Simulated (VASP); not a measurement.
Write the native input for VASP 6.6.1 that does the following.

* Task: single point
* Functional: PBE
* Dispersion: D3(BJ)
* Potentials or basis: VASP PAW PBE potentials, release 64 (Ga_d, As, C)
* Cutoff: 520 eV
* k mesh: 9 × 9 × 1
* Occupations: gaussian, width 0.05 eV
* Spin: collinear spin
* Starting moments: [0.0, 0.0, 2.0] μB
* Dipole correction: yes
* Further INCAR settings: ALGO = Normal; EDIFF = 1e-06; NBANDS = 22; NELMDL = -8

The structure of GaAsC lies in POSCAR:

```
GaAsC
1.0
    4.0237047014      0.0000000000      0.0000000000
   -2.0118523507      3.4846304888      0.0000000000
    0.0000000000      0.0000000000     17.5874964645
Ga As C
1 1 1
Direct
    0.3333333333      0.6666666667      0.2608385152
    0.6666666667      0.3333333333      0.2274343030
    1.2222222222     -0.2222222222      0.4331199998
```

One way to write it, as run:

INCAR

```
SYSTEM = GaAsC
  ALGO = Normal
  DIPOL = 0.5 0.5 0.307
  EDIFF = 1E-6
  ENCUT = 520
  GGA = PE
  GGA_COMPAT = .False.
  IDIPOL = 3
  ISIF = 2
  ISMEAR = 0
  ISPIN = 2
  IVDW = 12
  LASPH = .True.
  LCHARG = .False.
  LDIPOL = .True.
  LORBIT = 11
  LREAL = .False.
  LWAVE = .False.
  MAGMOM = 0 0 2
  NBANDS = 22
  NELM = 200
  NELMDL = -8
  PREC = Accurate
  SIGMA = 0.05
```

KPOINTS

```
k-points
0
Gamma
  9 9 1
  0 0 0
```

Potentials or basis: VASP PAW PBE potentials, release 64 (Ga_d, As, C).

Launch:

```console
$ cat potpaw_PBE.64/Ga_d/POTCAR potpaw_PBE.64/As/POTCAR potpaw_PBE.64/C/POTCAR > POTCAR
$ mpirun -np 1 vasp_std > vasp.out
```

Results of the run:

```
Largest force                                         : 0.607 eV/Å
Band gap on the k mesh                                : zero (filled and empty bands overlap)
Net moment                                            : 2.00 μB per cell
Site moments                                          : Ga +0.01; As -0.02; C +0.97 μB
Valence electrons inside the program's atomic spheres : Ga 11.61; As 2.79; C 1.99
Dispersion energy per atom                            : -0.126 eV
```

Wall time 13 min on 1 thread of Intel Xeon 8259CL (shared host), peak memory 0.6 GiB.
